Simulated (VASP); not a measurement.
Input of a VASP 6.6.1 run:

File INCAR:

```
ALGO = Normal
EDIFF = 1E-7
EDIFFG = -0.03
ENCUT = 600
GGA = PE
GGA_COMPAT = F
IBRION = 2
ISIF = 3
ISMEAR = 0
LASPH = T
LCHARG = F
LREAL = F
LWAVE = F
NELM = 120
NELMIN = 4
NSW = 80
PREC = Accurate
SIGMA = 0.01
```

KPOINTS

```
k-points
0
Gamma
  4 4 5
```

POSCAR

```
MgC2
1.0
    4.9300000000      0.0000000000      0.0000000000
    0.0000000000      4.9300000000      0.0000000000
    0.0000000000      0.0000000000      3.2045000000
Mg C
2 4
Direct
    0.0000000000      0.0000000000      0.0000000000
    0.5000000000      0.5000000000      0.5000000000
    0.3050000000      0.3050000000      0.0000000000
    0.1950000000      0.8050000000      0.5000000000
    0.6950000000      0.6950000000      0.0000000000
    0.8050000000      0.1950000000      0.5000000000
```

Potentials or basis: VASP PAW PBE potentials, release 64 (Mg, C).

Launch:

```bash
$ cat potpaw_PBE.64/Mg/POTCAR potpaw_PBE.64/C/POTCAR > POTCAR
$ mpirun -np 1 vasp_std > vasp.out
```

Task: Estimate the relaxed cell.

Result: a = 3.967 Å, b = 3.967 Å, c = 4.770 Å, α = 90.00°, β = 90.00°, γ = 90.00°.

Task: What does it give for the band gap on the k mesh?

Result: 2.43 eV (least direct gap 2.80 eV).

Stress tensor (GPa, compression positive):
```
0.18 0.00 0.00
0.00 0.18 0.00
0.00 0.00 0.36
```

Caveat: a cell axis changed by over 15 % at a fixed basis, so the end point is rough. A k mesh can miss the band edges.

The PBE cell relaxation behind this (6 atoms in its input) took 8 min of wall time on one MPI rank of Intel Xeon (Emerald Rapids). The host was shared with other jobs.
